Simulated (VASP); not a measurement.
# ZnO in VASP: single point with HSE06

Aim: the single point of ZnO with HSE06.

All numbers are computed with VASP 6.6.1; they aren't measurements. Logs are shortened: lines on timing, memory, paths and dates and some standing lists are left out, and cuts for length are marked.

## Step 1: The cell of the first run

The cell holds a slab with vacuum, 2 atoms: a = 3.208 Å, b = 3.233 Å, c = 24.600 Å, α = 90.00°, β = 90.00°, γ = 119.75°.

## Step 2: Single point, HSE06 (uniaxial x strain -1.0%)

Contents of POSCAR:

```
ZnO
1.0
    3.2081959437      0.0000000000      0.0000000000
   -1.6040979718      2.8064436238      0.0000000000
    0.0000000000      0.0000000000     24.6000000000
Zn O
1 1
Direct
    0.3343104326      0.6686208652      0.3333333333
    0.6656895674      0.3313791348      0.3333333333
```

Contents of INCAR.step1:

```
  PREC = Accurate
  ENCUT = 520
  EDIFF = 1E-5
  ISMEAR = 0
  SIGMA = 0.01
  LREAL = F
  LASPH = T
  NELM = 120
  ALGO = Normal
  ISIF = 2
  LWAVE = T
  LDIPOL = T
  IDIPOL = 3
  DIPOL = 0.5 0.5 0.333
  GGA = PE
  NBANDS = 16
  GGA_COMPAT = F
  NELMDL = -8
```

Contents of INCAR.step2:

```
  PREC = Accurate
  ENCUT = 520
  EDIFF = 1E-6
  ISMEAR = 0
  SIGMA = 0.01
  LREAL = F
  LASPH = T
  NELM = 120
  ALGO = Normal
  ISIF = 2
  LWAVE = F
  LCHARG = T
  LDIPOL = T
  IDIPOL = 3
  DIPOL = 0.5 0.5 0.333
  GGA = PE
  LHFCALC = T
  HFSCREEN = 0.2079
  PRECFOCK = Normal
  LELF = T
  LVHAR = T
  LVACPOTAV = T
  ISTART = 1
  NBANDS = 16
  GGA_COMPAT = F
```

Contents of KPOINTS:

```
Automatic mesh
0
Gamma
  6 6 1
```

Potentials or basis: VASP PAW PBE potentials, release 64 (Zn, O).

The run is started by

```console
> cat potpaw_PBE.64/Zn/POTCAR potpaw_PBE.64/O/POTCAR > POTCAR
> cp INCAR.step1 INCAR
> mpirun -np 1 vasp_std > vasp.out
> cp INCAR.step2 INCAR
> mpirun -np 1 vasp_std > vasp.out
```

OUTCAR:

```text
PREC = Accurate
   ENCUT = 520
   EDIFF = 1E-6
   ISMEAR = 0
   LREAL = F
   LASPH = T
   NELM = 120
   ISIF = 2
   GGA = PE
   LHFCALC = T
   HFSCREEN = 0.2079
   PRECFOCK = Normal
   ISTART = 1

 ion  position               nearest neighbor table
   1  0.334  0.669  0.333-   2 1.86   2 1.86   2 1.86
   2  0.666  0.331  0.333-   1 1.86   1 1.86   1 1.86

  LATTYP: Found a base centered orthorhombic cell.
 ALAT       =     3.2081959437
 B/A-ratio  =     1.7495462703
 C/A-ratio  =     7.6678608264

  Lattice vectors:

 A1 = (   1.6040979718,  -2.8064436238,   0.0000000000)
 A2 = (   1.6040979719,   2.8064436238,   0.0000000000)
 A3 = (   0.0000000000,   0.0000000000,  24.6000000000)

Analysis of symmetry for initial positions (statically):
=====================================================================
 Subroutine PRICEL returns:
 Original cell was already a primitive cell.

 Routine SETGRP: Setting up the symmetry group for a
 base centered orthorhombic supercell.

 Subroutine GETGRP returns: Found  4 space group operations
 (whereof  2 operations were pure point group operations)
 out of a pool of  8 trial point group operations.

The static configuration has the point symmetry C_1h.
 The point group associated with its full space group is C_2v.

Analysis of symmetry for dynamics (positions and initial velocities):
=====================================================================
 Subroutine PRICEL returns:
 Original cell was already a primitive cell.

 Routine SETGRP: Setting up the symmetry group for a
 base centered orthorhombic supercell.

 Subroutine GETGRP returns: Found  4 space group operations
 (whereof  2 operations were pure point group operations)
 out of a pool of  8 trial point group operations.

The dynamic configuration has the point symmetry C_1h.
 The point group associated with its full space group is C_2v.

 Subroutine INISYM returns: Found  4 space group operations
 (whereof  2 operations are pure point group operations),
 and found     1 'primitive' translations

----------------------------------------------------------------------------------------

                                     Primitive cell

  volume of cell :     221.4891

  direct lattice vectors                    reciprocal lattice vectors
     3.208195944  0.000000000  0.000000000     0.311701660  0.178161427  0.000000000
    -1.604097972  2.806443624  0.000000000     0.000000000  0.356322853  0.000000000
     0.000000000  0.000000000 24.600000000     0.000000000  0.000000000  0.040650407

  length of vectors
     3.208195944  3.232530915 24.600000000     0.359025652  0.356322853  0.040650407

  position of ions in fractional coordinates (direct lattice)
     0.334310433  0.668620865  0.333333333
     0.665689567  0.331379135  0.333333333

  ion indices of the primitive-cell ions
   primitive index   ion index
                 1           1
                 2           2

----------------------------------------------------------------------------------------

 KPOINTS: Automatic mesh

Automatic generation of k-mesh.
 Grid dimensions read from file:
 generate k-points for:    6    6    1

 Generating k-lattice:

  Cartesian coordinates                     Fractional coordinates (reciprocal lattice)
     0.051950277  0.029693571  0.000000000     0.166666667  0.000000000  0.000000000
     0.000000000  0.059387142  0.000000000     0.000000000  0.166666667  0.000000000
     0.000000000  0.000000000  0.040650407     0.000000000  0.000000000  1.000000000

  Length of vectors
     0.059837609  0.059387142  0.040650407

  Shift w.r.t. Gamma in fractional coordinates (k-lattice)
     0.000000000  0.000000000  0.000000000

 Subroutine IBZKPT returns following result:
 ===========================================

 Found     13 irreducible k-points:

 Following reciprocal coordinates:
            Coordinates               Weight
  0.000000  0.000000  0.000000      1.000000
  0.166667 -0.000000  0.000000      4.000000
  0.333333  0.000000  0.000000      4.000000
  0.500000  0.000000  0.000000      2.000000
  0.000000  0.166667  0.000000      2.000000
  0.166667  0.166667  0.000000      4.000000
  0.333333  0.166667  0.000000      4.000000
  0.500000  0.166667  0.000000      4.000000
 -0.333333  0.166667  0.000000      2.000000
  0.000000  0.333333  0.000000      2.000000
  0.166667  0.333333  0.000000      4.000000
  0.333333  0.333333  0.000000      2.000000
  0.000000  0.500000  0.000000      1.000000
   k-points           NKPTS =     13   k-points in BZ     NKDIM =     36   number of bands    NBANDS=     16
   number of dos      NEDOS =    301   number of ions     NIONS =      2
   total plane-waves  NPLWV = 110592
   dimension x,y,z NGX =    24 NGY =   24 NGZ =  192
   dimension x,y,z NGXF=    48 NGYF=   48 NGZF=  384
   ions per type =               1   1
   NGX,Y,Z   is equivalent  to a cutoff of  12.44, 12.34, 12.98 a.u.
   NGXF,Y,Z  is equivalent  to a cutoff of  24.87, 24.69, 25.95 a.u.
 SYSTEM =  unknown system
   PREC   = accura    normal or accurate (medium, high low for compatibility)
   ISTART =      1    job   : 0-new  1-cont  2-samecut
   ICHARG =      0    charge: 1-file 2-atom 10-const
   ISPIN  =      1    spin polarized calculation?
   LNONCOLLINEAR =      F non collinear calculations
   LSORBIT =      F    spin-orbit coupling
   LASPH  =      T    aspherical Exc in radial PAW
   ENCUT  =  520.0 eV  38.22 Ry    6.18 a.u.   5.97  6.01 45.74*2*pi/ulx,y,z
   NELM   =    120;   NELMIN=  2; NELMDL=  0     # of ELM steps
   EDIFF  = 0.1E-05   stopping-criterion for ELM
   LREAL  =      F    real-space projection
   EDIFFG = 0.1E-04   stopping-criterion for IOM
   NSW    =      0    number of steps for IOM
   IBRION =     -1    ionic relax: 0-MD 1-quasi-New 2-CG
   NFREE  =      0    steps in history (QN), initial steepest desc. (CG)
   ISIF   =      2    stress and relaxation
   ISYM   =      3    0-nonsym 1-usesym 2-fastsym
   POTIM  = 0.5000    time-step for ionic-motion
   TEBEG  =    0.0;   TEEND  =   0.0 temperature during run
   PSTRESS=    0.0 pullay stress
   NELECT =      18.0000    total number of electrons
   NUPDOWN=      -1.0000    fix difference up-down
   EMIN   =  10.00;   EMAX   =-10.00  energy-range for DOS
   EFERMI =   0.00;   METHOD = LEGACY
   ISMEAR =     0;   SIGMA  =   0.01  broadening in eV -4-tet -1-fermi 0-gaus
   EFERMI_NEDOS =   21; number of points for ismear=-14 and -15
   IALGO  =     38    algorithm
   IMIX   =      1    mixing-type and parameters
     AMIX     =   0.40;   BMIX     =  1.00
     AMIX_MAG =   1.60;   BMIX_MAG =  1.00
  volume/ion in A,a.u.               =     110.74       747.34
  Fermi-wavevector in a.u.,A,eV,Ry     =   0.709112  1.340028  6.841553  0.502840
  Thomas-Fermi vector in A             =   1.795607
   LORBIT       =      0    0 simple, 1 ext, 2 COOP (PROOUT), +10 PAW based schemes
   GGA     = PE    functional components
   LHFCALC =     T    Hartree Fock is set to
   PRECFOCK=normal    Normal, Fast or Accurate (Low or Medium for compatibility)
   ENCUT4O =  -1.0   cutoff for four orbital integrals eV
   NKREDX  =     1    reduce k-point grid by
   NKREDY  =     1    reduce k-point grid by
   NKREDZ  =     1    reduce k-point grid by
   AEXX    =    0.2500 exact exchange contribution
   HFSCREEN=    0.2079 screening length (either q_TF or 0.3 A-1)
   HFSCREENC=   0.2079 screening length for correlation (either q_TF or 0.3 A-1)
   ENCUTFOCK=  -1.0 apply spherical cutoff to Coloumb kernel
   IVDW    =     0    specifies the selected vdW correction
   LEPSILON=     F    determine dielectric tensor
   LRPA    =     F    only Hartree local field effects (RPA)
 non-spin polarized calculation
 Gauss-broadening in eV      SIGMA  =   0.01
  energy-cutoff  :      520.00
  volume of cell :      221.49
 maximum number of plane-waves:      6018
  NGX = 18; NGY = 20; NGZ =144

 number of electron      18.0000011 magnetization

 dipolmoment           0.000000      0.000000     -0.000026 electrons x Angstroem

 Free energy of the ion-electron system (eV)
  ---------------------------------------------------
  ext. energy  EPLUGINS =         0.00000000
  ---------------------------------------------------
  free energy    TOTEN  =       -10.83715057 eV

  energy without entropy =      -10.83715057  energy(sigma->0) =      -10.83715057

 E-fermi :  -5.2906     XC(G=0):  -1.7015

 val. band max:       -5.3448190774   @ k =   0.0000   0.0000   0.0000
 cond. band min:      -2.0864726447   @ k =   0.0000   0.0000   0.0000
 fundamental gap:      3.2583464328
 Fermi energy:        -5.2906019068

 k-point     1 :       0.0000    0.0000    0.0000
  band No.  band energies     occupation
      1     -24.6269      2.00000
      2     -12.7154      2.00000
      3     -12.6991      2.00000
      4     -11.3261      2.00000
      5     -11.3256      2.00000
      6     -11.2640      2.00000
[... 8 lines left out ...]
     15       1.8734      0.00000
     16       1.9535      0.00000

 k-point     2 :       0.1667   -0.0000    0.0000
  band No.  band energies     occupation
      1     -24.4916      2.00000
      2     -12.7022      2.00000
      3     -12.5107      2.00000
      4     -11.4979      2.00000
      5     -11.3370      2.00000
      6     -11.2269      2.00000
[... 8 lines left out ...]
     15       2.4027      0.00000
     16       2.4719      0.00000

 k-point     3 :       0.3333    0.0000    0.0000
  band No.  band energies     occupation
      1     -24.2117      2.00000
      2     -12.5134      2.00000
      3     -12.0308      2.00000
      4     -11.7585      2.00000
      5     -11.3590      2.00000
      6     -11.1470      2.00000
[... 8 lines left out ...]
     15       3.7557      0.00000
     16       4.1112      0.00000
[... 153 lines left out ...]
 k-point    12 :       0.3333    0.3333    0.0000
  band No.  band energies     occupation
      1     -24.0020      2.00000
      2     -12.0728      2.00000
      3     -11.8364      2.00000
      4     -11.4587      2.00000
      5     -11.4482      2.00000
      6     -10.5933      2.00000
[... 8 lines left out ...]
     15       6.4244      0.00000
     16       6.6490      0.00000

 k-point    13 :       0.0000    0.5000    0.0000
  band No.  band energies     occupation
      1     -24.0709      2.00000
      2     -12.2573      2.00000
      3     -11.8694      2.00000
      4     -11.7207      2.00000
      5     -11.3669      2.00000
      6     -11.0798      2.00000
[... 8 lines left out ...]
     15       5.0923      0.00000
     16       5.1632      0.00000

------------------------ aborting loop because EDIFF is reached ----------------------------------------

  FORCE on cell =-STRESS in cart. coord.  units (eV):
  Direction    XX          YY          ZZ          XY          YZ          ZX
  --------------------------------------------------------------------------------------
  -------------------------------------------------------------------------------------
  Total        1.1198549      0.9829270      0.0238331      0.0000000      0.0000000      0.0000000
  in kB        8.1006530      7.1101626      0.1724004      0.0000000      0.0000000      0.0000000
  external PRESSURE =       5.1277387 kB  Pullay stress =       0.0000000 kB

 VOLUME and BASIS-vectors are now :
 -----------------------------------------------------------------------------
  energy-cutoff  :      520.00
  volume of cell :      221.49
      direct lattice vectors                 reciprocal lattice vectors
     3.208195944  0.000000000  0.000000000     0.311701660  0.178161427  0.000000000
    -1.604097972  2.806443624  0.000000000     0.000000000  0.356322853  0.000000000
     0.000000000  0.000000000 24.600000000     0.000000000  0.000000000  0.040650407

 POSITION                                       TOTAL-FORCE (eV/Angst)
 -----------------------------------------------------------------------------------
      0.00000      1.87645      8.20000        -0.000000     -0.009238      0.000000
      1.60410      0.93000      8.20000         0.000000      0.009238      0.000000
 -----------------------------------------------------------------------------------
    total drift:                                0.000001     -0.000629     -0.000173

  FREE ENERGIE OF THE ION-ELECTRON SYSTEM (eV)
  ---------------------------------------------------
  free  energy   TOTEN  =       -10.8371505725 eV

  energy  without entropy=      -10.8371505725  energy(sigma->0) =      -10.83715057

 vacuum level on the upper side and lower side of the slab         0.655         0.655
```

Run time: 17 min. Hardware: 1 thread of AMD EPYC 7R13 (Zen 3), shared host; peak memory 0.44 GiB.

Results:

```
Free energy            : -10.8372 eV
Largest force          : 0.009 eV/Å
Band gap on the k mesh : 3.26 eV, direct
```

Forces in eV/Å, atoms in the order of the input:
```
Zn   0.000 -0.009  0.000
O    0.000  0.009  0.000
```

Caveat: the cell differs from its parent crystal (uniaxial x strain -1.0%); the PAW data sets were made with another functional, which shifts forces and pressure a little.
